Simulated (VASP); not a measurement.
Write the native input for VASP 6.6.1 that does the following.

- Task: single point
- Functional: PBEsol
- Potentials or basis: VASP PAW PBE potentials, release 64 (Hg, Te)
- Cutoff: 500 eV
- k mesh: 3 × 3 × 2
- Occupations: fermi-dirac, width 0.1 eV
- Spin: no spin polarisation
- Dipole correction: no
- Further INCAR settings: ALGO = Normal; EDIFF = 1e-06; NBANDS = 26

The structure of HgTe lies in POSCAR:

```
HgTe
1.0
    3.1237242585     -3.1507781776      0.0000000000
    3.1237242585      3.1507781776      0.0000000000
    0.0000000000      0.0000000000      5.6368638872
Hg Te
2 2
Direct
    0.2685489142      0.7314510858      0.7500000000
    0.7314510858      0.2685489142      0.2500000000
    0.7775538420      0.2224461580      0.7500000000
    0.2224461580      0.7775538420      0.2500000000
```

The input as run:

INCAR

```
SYSTEM = HgTe
  PREC = Accurate
  ENCUT = 500
  EDIFF = 1E-6
  ISMEAR = -1
  SIGMA = 0.1
  LREAL = .False.
  LASPH = .True.
  NELM = 120
  ALGO = Normal
  ISIF = 2
  LWAVE = .False.
  LCHARG = .False.
  GGA = PS
  NBANDS = 26
  GGA_COMPAT = .False.
```

KPOINTS

```
Automatic mesh
0
Gamma
  3 3 2
  0 0 0
```

Potentials or basis: VASP PAW PBE potentials, release 64 (Hg, Te).

The run is started by

```sh
$ cat potpaw_PBE.64/Hg/POTCAR potpaw_PBE.64/Te/POTCAR > POTCAR
$ mpirun -np 1 vasp_std > vasp.out
```

It gave:

```json
{
 "Pressure": "0.2 GPa",
 "Largest force": "0.007 eV/Å",
 "Band gap on the k mesh": "zero (bands 18 and 19 overlap by 1.18 eV)"
}
```

Caveat: the k points lie up to 0.56 Å⁻¹ apart, too coarse for converged energies and pressures of a metal; the PAW data sets were made with another functional, which shifts forces and pressure a little; spin-orbit coupling is left out, which moves the levels of the heavy elements.

Run time: 21 s on 1 thread of Intel Xeon 8481C, on a shared host, peak memory 0.2 GiB.
